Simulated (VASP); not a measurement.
Runs of VASP 6.6.1 on ZnO. The structure is that of space group Fm-3m (No. 225), or close to it. The cells are those of the table. 

```csv
level,potentials or basis,cell,k mesh,smearing,gap on the mesh (eV),pressure (GPa)
LDA,"VASP PAW LDA potentials, release 64 (Zn, O)","a = 3.101 Å, angles 60.0°, 2 atoms",14 × 14 × 14,gaussian 0.05 eV,(d),(c)
PBEsol,"VASP PAW PBE potentials, release 64 (Zn, O)","a = 3.196 Å, angles 60.0°, 2 atoms",14 × 14 × 14,gaussian 0.05 eV,(b),(a)
PBEsol,"VASP PAW PBE potentials, release 64 (Zn, O)","a = 2.998 Å, angles 60.0°, 2 atoms",14 × 14 × 14,gaussian 0.05 eV,0.93,4.6
LDA,"VASP PAW LDA potentials, release 64 (Zn, O)","a = 3.154, b = 3.200 Å, angles 59.5, 61.0, 59.5°, 2 atoms",14 × 14 × 14,gaussian 0.05 eV,0.26,-23.7
PBEsol,"VASP PAW PBE potentials, release 64 (Zn, O)","a = 3.068 Å, angles 60.0°, 2 atoms",8 × 8 × 8,gaussian 0.1 eV,0.61,-7.9
PBEsol,"VASP PAW PBE potentials, release 64 (Zn, O)","a = 3.080 Å, angles 60.0°, 2 atoms",14 × 14 × 14,gaussian 0.05 eV,0.56,-9.6
PBEsol,"VASP PAW PBE potentials, release 64 (Zn, O)","a = 3.157 Å, angles 60.0°, 2 atoms",14 × 14 × 14,gaussian 0.05 eV,0.26,-18.4
```

Alike in all rows: task single point; no spin polarisation; cutoff (eV) 600.

Task: Estimate the missing entries.

Result: (a) -21.6; (b) 0.13; (c) -18.3; (d) 0.54.

Caveats: the PAW data sets were made with another functional, which shifts forces and pressure a little (some runs).

A k mesh can miss the band edges.

Wall-clock times with 2 atoms in the input: PBEsol single point (5 runs), 8.3 to 49 s each; LDA single point (2 runs), 38 to 93 s each. They ran on one MPI rank of Intel Xeon 6975P-C (Granite Rapids) or Intel Xeon Platinum 8488C (Sapphire Rapids). Launch command: `mpirun -np 1 vasp_std > vasp.out`. The times give a sense of scale, and aren't a controlled comparison. The hosts were shared with other jobs.
